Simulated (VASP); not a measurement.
# Y (Im-3m) in VASP: a series of runs

Runs on Y. Level: PBEsol. Tasks: relaxation of cell and atoms, single point.

Program: VASP 6.6.1. These are calculated values, not measurements. Logs are shortened: lines on timing, memory, paths and dates and some standing lists are left out, and cuts for length are marked.

### Step 1. The cell of the first run

The structure is cubic, space group Im-3m (No. 229). Conventional cell: a = 3.969 Å, b = 3.969 Å, c = 3.969 Å, α = 90.00°, β = 90.00°, γ = 90.00°. Within 4.5 Å of Y (site symmetry m-3m) lie 14 Y at 3.44 to 3.97 Å.

### Step 2. Relaxation of cell and atoms, PBEsol

File INCAR:

```
PREC = Accurate ; ENCUT = 600
EDIFF = 1E-6 ; ISMEAR = 0
SIGMA = 0.1 ; LREAL = F
LASPH = T ; NELM = 100
ALGO = Normal ; ISIF = 3
LWAVE = F ; LCHARG = F
GGA = PS ; IBRION = 2
NSW = 80 ; EDIFFG = -0.01
```

File KPOINTS:

```
regular mesh
0
Gamma
  14 14 14
```

File POSCAR:

```
Y
1.0
   -1.9845668035      1.9845668035      1.9845668035
    1.9845668035     -1.9845668035      1.9845668035
    1.9845668035      1.9845668035     -1.9845668035
Y
1
Direct
    0.0000000000      0.0000000000      0.0000000000
```

Potentials or basis: VASP PAW PBE potentials, release 64 (Y_sv).

The run is started by

```bash
cat potpaw_PBE.64/Y_sv/POTCAR > POTCAR
mpirun -np 1 vasp_std > vasp.out
```

OUTCAR:

```text
PREC = Accurate
   ENCUT = 600
   EDIFF = 1E-6
   ISMEAR = 0
   LREAL = F
   LASPH = T
   NELM = 100
   ISIF = 3
   GGA = PS
   IBRION = 2
   NSW = 80
   EDIFFG = -0.01

 ion  position               nearest neighbor table
   1  0.000  0.000  0.000-

  LATTYP: Found a body centered cubic cell.
 ALAT       =     3.9691336070

  Lattice vectors:

 A1 = (  -1.9845668035,   1.9845668035,   1.9845668035)
 A2 = (   1.9845668035,  -1.9845668035,   1.9845668035)
 A3 = (   1.9845668035,   1.9845668035,  -1.9845668035)

Analysis of symmetry for initial positions (statically):
=====================================================================
 Subroutine PRICEL returns:
 Original cell was already a primitive cell.

 Routine SETGRP: Setting up the symmetry group for a
 body centered cubic supercell.

 Subroutine GETGRP returns: Found 48 space group operations
 (whereof 48 operations were pure point group operations)
 out of a pool of 48 trial point group operations.

The static configuration has the point symmetry O_h .

Analysis of symmetry for dynamics (positions and initial velocities):
=====================================================================
 Subroutine PRICEL returns:
 Original cell was already a primitive cell.

 Routine SETGRP: Setting up the symmetry group for a
 body centered cubic supercell.

 Subroutine GETGRP returns: Found 48 space group operations
 (whereof 48 operations were pure point group operations)
 out of a pool of 48 trial point group operations.

The dynamic configuration has the point symmetry O_h .

 Subroutine INISYM returns: Found 48 space group operations
 (whereof 48 operations are pure point group operations),
 and found     1 'primitive' translations

----------------------------------------------------------------------------------------

                                     Primitive cell

  volume of cell :      31.2649

  direct lattice vectors                    reciprocal lattice vectors
    -1.984566803  1.984566803  1.984566803     0.000000000  0.251944152  0.251944152
     1.984566803 -1.984566803  1.984566803     0.251944152  0.000000000  0.251944152
     1.984566803  1.984566803 -1.984566803     0.251944152  0.251944152  0.000000000

  length of vectors
     3.437370535  3.437370535  3.437370535     0.356302836  0.356302836  0.356302836

  position of ions in fractional coordinates (direct lattice)
     0.000000000  0.000000000  0.000000000

  ion indices of the primitive-cell ions
   primitive index   ion index
                 1           1

----------------------------------------------------------------------------------------

 KPOINTS: regular mesh

Automatic generation of k-mesh.
 Grid dimensions read from file:
 generate k-points for:   14   14   14

 Generating k-lattice:

  Cartesian coordinates                     Fractional coordinates (reciprocal lattice)
     0.000000000  0.017996011  0.017996011     0.071428571  0.000000000  0.000000000
     0.017996011  0.000000000  0.017996011     0.000000000  0.071428571  0.000000000
     0.017996011  0.017996011  0.000000000     0.000000000  0.000000000  0.071428571

  Length of vectors
     0.025450203  0.025450203  0.025450203

  Shift w.r.t. Gamma in fractional coordinates (k-lattice)
     0.000000000  0.000000000  0.000000000

 Subroutine IBZKPT returns following result:
 ===========================================

 Found    104 irreducible k-points:

 Following reciprocal coordinates:
            Coordinates               Weight
  0.000000  0.000000  0.000000      1.000000
  0.071429  0.000000  0.000000     12.000000
  0.142857  0.000000  0.000000     12.000000
  0.214286  0.000000  0.000000     12.000000
  0.285714  0.000000  0.000000     12.000000
  0.357143  0.000000  0.000000     12.000000
[... 16 lines left out ...]
  0.285714  0.285714  0.000000     24.000000
  0.357143  0.285714  0.000000     24.000000
 [... further k-points ...]
   k-points           NKPTS =    104   k-points in BZ     NKDIM =    104   number of bands    NBANDS=      9
   number of dos      NEDOS =    301   number of ions     NIONS =      1
   total plane-waves  NPLWV =  21952
   dimension x,y,z NGX =    28 NGY =   28 NGZ =   28
   dimension x,y,z NGXF=    56 NGYF=   56 NGZF=   56
   ions per type =               1
   NGX,Y,Z   is equivalent  to a cutoff of  13.54, 13.54, 13.54 a.u.
   NGXF,Y,Z  is equivalent  to a cutoff of  27.08, 27.08, 27.08 a.u.
 SYSTEM =  unknown system
   PREC   = accura    normal or accurate (medium, high low for compatibility)
   ISTART =      0    job   : 0-new  1-cont  2-samecut
   ICHARG =      2    charge: 1-file 2-atom 10-const
   ISPIN  =      1    spin polarized calculation?
   LNONCOLLINEAR =      F non collinear calculations
   LSORBIT =      F    spin-orbit coupling
   LASPH  =      T    aspherical Exc in radial PAW
   ENCUT  =  600.0 eV  44.10 Ry    6.64 a.u.   6.87  6.87  6.87*2*pi/ulx,y,z
   NELM   =    100;   NELMIN=  2; NELMDL= -5     # of ELM steps
   EDIFF  = 0.1E-05   stopping-criterion for ELM
   LREAL  =      F    real-space projection
   EDIFFG = -.1E-01   stopping-criterion for IOM
   NSW    =     80    number of steps for IOM
   IBRION =      2    ionic relax: 0-MD 1-quasi-New 2-CG
   NFREE  =      1    steps in history (QN), initial steepest desc. (CG)
   ISIF   =      3    stress and relaxation
   ISYM   =      2    0-nonsym 1-usesym 2-fastsym
   POTIM  = 0.5000    time-step for ionic-motion
   TEBEG  =    0.0;   TEEND  =   0.0 temperature during run
   PSTRESS=    0.0 pullay stress
   NELECT =      11.0000    total number of electrons
   NUPDOWN=      -1.0000    fix difference up-down
   EMIN   =  10.00;   EMAX   =-10.00  energy-range for DOS
   EFERMI =   0.00;   METHOD = LEGACY
   ISMEAR =     0;   SIGMA  =   0.10  broadening in eV -4-tet -1-fermi 0-gaus
   EFERMI_NEDOS =   21; number of points for ismear=-14 and -15
   IALGO  =     38    algorithm
   IMIX   =      4    mixing-type and parameters
     AMIX     =   0.40;   BMIX     =  1.00
     AMIX_MAG =   1.60;   BMIX_MAG =  1.00
  volume/ion in A,a.u.               =      31.26       210.99
  Fermi-wavevector in a.u.,A,eV,Ry     =   1.155722  2.183998 18.173208  1.335693
  Thomas-Fermi vector in A             =   2.292348
   LORBIT       =      0    0 simple, 1 ext, 2 COOP (PROOUT), +10 PAW based schemes
   GGA     = PS    functional components
   LHFCALC =     F    Hartree Fock is set to
   AEXX    =    0.0000 exact exchange contribution
   IVDW    =     0    specifies the selected vdW correction
   LEPSILON=     F    determine dielectric tensor
   LRPA    =     F    only Hartree local field effects (RPA)
 conjugate gradient relaxation of ions
 non-spin polarized calculation
 Gauss-broadening in eV      SIGMA  =   0.10
  energy-cutoff  :      600.00
  volume of cell :       31.26
 maximum number of plane-waves:      1055
   NGX = 13   NGY = 13   NGZ = 13

--------------------------------------- Ionic step        1  -------------------------------------------

 number of electron      11.0000000 magnetization

 Free energy of the ion-electron system (eV)
  ---------------------------------------------------
  ext. energy  EPLUGINS =         0.00000000
  ---------------------------------------------------
  free energy    TOTEN  =        -6.69733638 eV

  energy without entropy =       -6.68527042  energy(sigma->0) =       -6.69130340

------------------------ aborting loop because EDIFF is reached ----------------------------------------

  FORCE on cell =-STRESS in cart. coord.  units (eV):
  Direction    XX          YY          ZZ          XY          YZ          ZX
  --------------------------------------------------------------------------------------
  -------------------------------------------------------------------------------------
  Total       -0.0132844     -0.0132844     -0.0132844      0.0000000      0.0000000     -0.0000000
  in kB       -0.6807618     -0.6807618     -0.6807618      0.0000000      0.0000000     -0.0000000
  external PRESSURE =      -0.6807618 kB  Pullay stress =       0.0000000 kB

 VOLUME and BASIS-vectors are now :
 -----------------------------------------------------------------------------
  energy-cutoff  :      600.00
  volume of cell :       31.26
      direct lattice vectors                 reciprocal lattice vectors
    -1.984566803  1.984566803  1.984566803     0.000000000  0.251944152  0.251944152
     1.984566803 -1.984566803  1.984566803     0.251944152  0.000000000  0.251944152
     1.984566803  1.984566803 -1.984566803     0.251944152  0.251944152  0.000000000
[... 36 lines left out ...]
 POSITION                                       TOTAL-FORCE (eV/Angst)
 -----------------------------------------------------------------------------------
      1.98329     -1.98329      1.98329        -0.000000      0.000000      0.000000
 -----------------------------------------------------------------------------------
    total drift:                                0.000000     -0.000000      0.000000

  FREE ENERGIE OF THE ION-ELECTRON SYSTEM (eV)
  ---------------------------------------------------
  free  energy   TOTEN  =        -6.6973241464 eV

  energy  without entropy=       -6.6852785411  energy(sigma->0) =       -6.69130134

--------------------------------------- Ionic step        3  -------------------------------------------

 number of electron      11.0000000 magnetization

 Free energy of the ion-electron system (eV)
  ---------------------------------------------------
  ext. energy  EPLUGINS =         0.00000000
  ---------------------------------------------------
  free energy    TOTEN  =        -6.69733326 eV

  energy without entropy =       -6.68527848  energy(sigma->0) =       -6.69130587

 E-fermi :   3.2707     XC(G=0):  -9.7342

 val. band max:        3.2686583783   @ k =   0.3571   0.2857   0.0000
 cond. band min:       3.2802471522   @ k =   0.2857   0.1429   0.0714
 fundamental gap:      0.0115887739
 Fermi energy:         3.2707001360

 k-point     1 :       0.0000    0.0000    0.0000
  band No.  band energies     occupation
      1     -39.3725      2.00000
      2     -19.0474      2.00000
      3     -19.0474      2.00000
      4     -19.0474      2.00000
      5      -1.6403      2.00000
      6       4.9662      0.00000
      7       4.9662      0.00000
      8       4.9662      0.00000
      9       7.0202      0.00000

 k-point     2 :       0.0714    0.0000    0.0000
  band No.  band energies     occupation
      1     -39.3684      2.00000
      2     -19.0820      2.00000
      3     -19.0580      2.00000
      4     -19.0476      2.00000
      5      -1.4989      2.00000
      6       4.8612      0.00000
      7       4.9187      0.00000
      8       5.1031      0.00000
      9       6.8556      0.00000
[... 253 lines left out ...]
 k-point    24 :       0.3571    0.2857    0.0000
  band No.  band energies     occupation
      1     -39.2779      2.00000
      2     -19.5481      2.00000
      3     -19.4471      2.00000
      4     -19.1283      2.00000
      5       2.4729      2.00000
      6       3.1431      1.92887
      7       3.2687      1.02304
      8       7.1377      0.00000
      9       7.4943      0.00000

 [... further k-points ...]
[... 5 lines left out ...]
  --------------------------------------------------------------------------------------
  -------------------------------------------------------------------------------------
  Total        0.0053482      0.0053482      0.0053482      0.0000000      0.0000000     -0.0000000
  in kB        0.2743373      0.2743373      0.2743373      0.0000000      0.0000000     -0.0000000
  external PRESSURE =       0.2743373 kB  Pullay stress =       0.0000000 kB

 VOLUME and BASIS-vectors are now :
 -----------------------------------------------------------------------------
  energy-cutoff  :      600.00
  volume of cell :       31.23
      direct lattice vectors                 reciprocal lattice vectors
    -1.983924083  1.983924083  1.983924083     0.000000000  0.252025773  0.252025773
     1.983924083 -1.983924083  1.983924083     0.252025773  0.000000000  0.252025773
     1.983924083  1.983924083 -1.983924083     0.252025773  0.252025773  0.000000000

 POSITION                                       TOTAL-FORCE (eV/Angst)
 -----------------------------------------------------------------------------------
      0.00000      0.00000      0.00000         0.000000     -0.000000     -0.000000
 -----------------------------------------------------------------------------------
    total drift:                               -0.000000     -0.000000     -0.000000

  FREE ENERGIE OF THE ION-ELECTRON SYSTEM (eV)
  ---------------------------------------------------
  free  energy   TOTEN  =        -6.6973332590 eV

  energy  without entropy=       -6.6852784794  energy(sigma->0) =       -6.69130587

 reached required accuracy - stopping structural energy minimisation
```

Run time: 52 s. Hardware: 1 thread of Intel Xeon Platinum 8488C (Sapphire Rapids), shared host; peak memory 0.2 GiB.

What came out:

```
Free energy                            : -6.6973 eV
Relaxed volume                         : 31.23 Å³/atom
Relaxed cell                           : a = 3.436 Å, b = 3.436 Å, c = 3.436 Å, α = 109.47°, β = 109.47°, γ = 109.47°
Space group after relaxing (to 0.05 Å) : Im-3m (No. 229)
Energy gained by relaxing              : 0.0 meV/atom
Ionic steps                            : 3
Pressure after relaxing                : 0.0 GPa
```

Final structure:
```
Y
1.0
    -1.98392    1.98392    1.98392
     1.98392   -1.98392    1.98392
     1.98392    1.98392   -1.98392
Y
1
Direct
  0.00000 0.00000 0.00000
```

Levels at points of the mesh, in eV from the Fermi level:
```csv
k point,band 2,band 3,band 4,band 5,band 6,band 7,band 8,band 9
"(0.00, 0.00, 0.00)",-22.32,-22.32,-22.32,-4.91,1.70,1.70,1.70,3.75
"(0.50, 0.00, 0.00)",-22.97,-22.53,-22.32,-2.09,0.12,0.91,3.69,4.38
"(0.50, 0.50, 0.50)",-22.77,-22.77,-22.77,-1.59,-1.59,5.57,5.57,5.57
```

Caveat: the PAW data sets were made with another functional, which shifts forces and pressure a little.

(Part 1 of 2 ends here.)
